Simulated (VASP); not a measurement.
**ZrTi2N3: single point with PBE**

ZrTi2N3:

```
CELL_PARAMETERS angstrom
3.09160 0.00000 0.00000
-1.54580 2.67740 0.00000
0.00000 0.00000 7.56348
ATOMIC_POSITIONS crystal
Zr 0.00000 0.00000 0.00000
Ti 0.33333 0.66667 0.65861
Ti 0.66667 0.33333 0.34139
N 0.66667 0.33333 0.81716
N 0.00000 0.00000 0.50000
N 0.33333 0.66667 0.18284
```

```json
{"Program": "VASP 6.6.1", "Task": "single point", "Functional": "PBE", "Potentials or basis": "VASP PAW PBE potentials, release 64 (Zr_sv, Ti_sv, N)", "Cutoff": "520 eV", "k mesh": "6 × 6 × 2", "Occupations": "gaussian, width 0.1 eV", "Spin": "no spin polarisation", "Dipole correction": "no", "Further INCAR settings": "ALGO = Normal; EDIFF = 1e-06; NBANDS = 34"}
```

```yaml
Pressure: 0.4 GPa
Largest_force: 0.055 eV/Å
Band_gap_on_the_k_mesh: zero (an odd number of electrons rules out a gap without spin polarisation)
```

Forces in eV/Å, atoms in the order of the input:
```
Zr   0.000  0.000  0.000
Ti   0.000  0.000  0.055
Ti   0.000  0.000 -0.055
N    0.000  0.000  0.001
N    0.000  0.000  0.000
N    0.000  0.000 -0.001
```

Stress tensor (GPa, compression positive):
```
-0.14  0.00  0.00
 0.00 -0.14  0.00
 0.00  0.00  1.36
```

Levels at points of the mesh, in eV from the Fermi level:
```tsv
k point	band 23	band 24	band 25	band 26	band 27	band 28	band 29	band 30
(0.00, 0.00, 0.00)	-2.19	-2.13	-0.54	-0.54	-0.54	0.79	0.79	1.02
(0.50, 0.00, 0.00)	-3.17	-3.16	-3.09	0.67	0.68	1.54	1.77	1.91
(0.00, 0.00, 0.50)	-3.42	-3.42	-0.18	-0.18	0.17	0.19	0.35	0.35
(0.50, 0.00, 0.50)	-4.01	-3.80	-1.46	-1.34	1.52	1.70	1.92	2.11
```

Run time: 34 s on 1 thread of Intel(R) Xeon(R) Platinum 8488C (Sapphire Rapids) (shared host), peak memory 0.19 GiB.

Caveat: the k points lie up to 0.42 Å⁻¹ apart, too coarse for converged energies and pressures of a metal; an odd number of electrons without spin polarisation forces a metal; a magnetic or distorted state may lie lower.
